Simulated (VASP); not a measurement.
A run of VASP 6.6.1:

Contents of INCAR:

```
PREC     = Accurate       # precision mode
ENCUT    = 520            # plane-wave cutoff, eV
EDIFF    = 1E-6           # SCF threshold, eV
ISMEAR   = 0              # smearing method
SIGMA    = 0.02           # smearing width, eV
LREAL    = False          # projectors in reciprocal space
LASPH    = True           # aspherical terms in the spheres
NELM     = 80             # most SCF steps
ALGO     = Normal         # electronic algorithm
ISIF     = 2              # what is computed and relaxed
LWAVE    = False          # write WAVECAR
LCHARG   = False          # write CHGCAR
LDIPOL   = True         
IDIPOL   = 3            
DIPOL    = 0.5 0.5 0.500
GGA      = PE             # functional
NBANDS   = 22             # bands
```

Contents of KPOINTS:

```
Automatic mesh
0
Gamma
  9 9 1
```

The input POSCAR:

```
Bi
1.0
    4.3490000000      0.0000000000      0.0000000000
   -2.1745000000      3.7663444811      0.0000000000
    0.0000000000      0.0000000000     28.0000000000
Bi
2
Direct
    0.3333333333      0.6666666667      0.5198035714
    0.6666666667      0.3333333333      0.4801964286
```

Potentials or basis: VASP PAW PBE potentials, release 64 (Bi_d).

Launch:

```bash
$ cat potpaw_PBE.64/Bi_d/POTCAR > POTCAR
$ mpirun -np 1 vasp_std > vasp.out
```

Hardware: 1 thread of Intel(R) Xeon(R) 6975P-C (Granite Rapids) (shared host).

**Question.** How long does it take, and how much memory?

**Answer.** It took 100 s on 1 thread of Intel(R) Xeon(R) 6975P-C (Granite Rapids), on a shared host, peak memory 0.48 GiB. Counts: scf iterations 21, k points 12.
